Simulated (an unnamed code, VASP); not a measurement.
Two plane-wave programs on Ta2NbO4

```
CELL_PARAMETERS angstrom
5.13348 0.00000 0.00000
0.00000 3.71819 2.94036
0.00000 -3.71819 2.94036
ATOMIC_POSITIONS crystal
Ta 0.50000 0.49735 0.13649
Ta 0.50000 0.13649 0.49735
Nb 0.00000 0.52126 0.52126
O 0.74691 0.38569 0.78763
O 0.25309 0.78763 0.38569
O 0.74691 0.78763 0.38569
O 0.25309 0.38569 0.78763
```

Alike in both runs: task relaxation of cell and atoms; functional PBE; k mesh 6 × 8 × 8; occupations gaussian, width 0.1 eV; no spin polarisation.

|  | VASP | unnamed code |
| --- | --- | --- |
| version | VASP 6.6.1 | unnamed code |
| potentials or method | VASP PAW PBE potentials, release 64 (Ta_pv, Nb_sv, O) | scalar-relativistic, plane waves, PAW |
| plane-wave cutoff (eV) | 600 | 420 |
| valence electrons in the cell | 59 | 63 |

|  | VASP | unnamed code | unnamed code less VASP |
| --- | --- | --- | --- |
| gap on the k mesh at the Fermi level, each at its own relaxed structure (eV) | none | none | - |
| relaxed volume (Å³/atom) | 16.03 | 16.04 | +0.005 |
| relaxed length of the cell vector where the two differ most in proportion (Å) | 4.737 | 4.742 | +0.0043 |

A gap of «none» marks a metal or a gap that the smearing closes. VASP's potentials hold 59 valence electrons a cell and the unnamed code's 63, so a difference there can come from the potentials and not from the codes.

Neither program's run includes spin-orbit coupling.

Time and hardware:

|  | VASP | unnamed code |
| --- | --- | --- |
| wall time | not given | 100 s |
| run on | 1 core | 3 threads |
| processor | Intel Xeon Platinum 8488C (Sapphire Rapids) | AMD EPYC 7R43 (Zen 3) |
| launch command | `mpirun -np 1 vasp_std > vasp.out` | `dft run input.yaml --threads 3 --pin off --max-ram 7680MiB --backend cpu --events-out ev --progress --plain --runs-dir out` |

Each time is that of a single run on a shared host, so it is rough. The unnamed code's time covers its whole relaxation, of 6 steps. The unnamed code was a development build.
